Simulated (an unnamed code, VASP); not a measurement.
Bi2Se3: VASP beside the unnamed code

```xyz
5
Lattice="2.0946 1.2540 10.3104 -2.0946 1.2540 10.3104 0.0000 -2.3702 10.2945" Properties=species:S:1:pos:R:3 pbc="T T T"
Bi    0.0000    0.0393   12.2526
Bi    0.0000    0.0986   18.6627
Se    0.0000    0.0000    0.0000
Se    0.0000    0.0578    6.7910
Se    0.0000    0.0800   24.1244
```

Change from the starting cell: strain along c alone, the other axes held, atoms relaxed: -2.0 %.

Alike in both runs: functional PBE; k mesh 6 × 6 × 6; occupations gaussian, width 0.02 eV; no spin polarisation.

The unnamed code relaxed the structure, and its values are those at the end. VASP's run is a single point on that final structure, the one shown.

|  | VASP | unnamed code |
| --- | --- | --- |
| version | VASP 6.6.1 | unnamed code |
| potentials or method | VASP PAW PBE potentials, release 64 (Bi_d, Se) | scalar-relativistic, plane waves, PAW |
| plane-wave cutoff (eV) | 520 | 420 |
| valence electrons in the cell | 48 | 78 |

|  | VASP | unnamed code | unnamed code less VASP |
| --- | --- | --- | --- |
| gap on the k mesh at the Fermi level (eV) | 0.64 | 0.64 | 0.000 |
| least direct gap on the mesh (eV) | 0.64 | 0.64 | 0.000 |
| pressure (GPa) | 0.1 | 0.1 | -0.01 |
| rms of the force components (eV/Å) | 0.005 | 0.001 | -0.0037 |

The functional is the same, so the differences come from potentials, cutoffs and numerics. VASP's potentials hold 48 valence electrons a cell and the unnamed code's 78, so a difference there can come from the potentials and not from the codes. The unnamed code's warnings: stress scf threshold loose.

Spin-orbit coupling is off throughout.

Time and hardware:

- unnamed code: 100 s of wall time on 1 thread of an Arm Neoverse V2, started by `dft run input.yaml --threads 1 --pin off --max-ram 2560MiB --backend cpu --events-out ev --progress --plain --runs-dir out`.

Each run was timed once on a shared host, so it is rough. The unnamed code's time covers its whole relaxation, of 4 steps. The unnamed code was a development build.
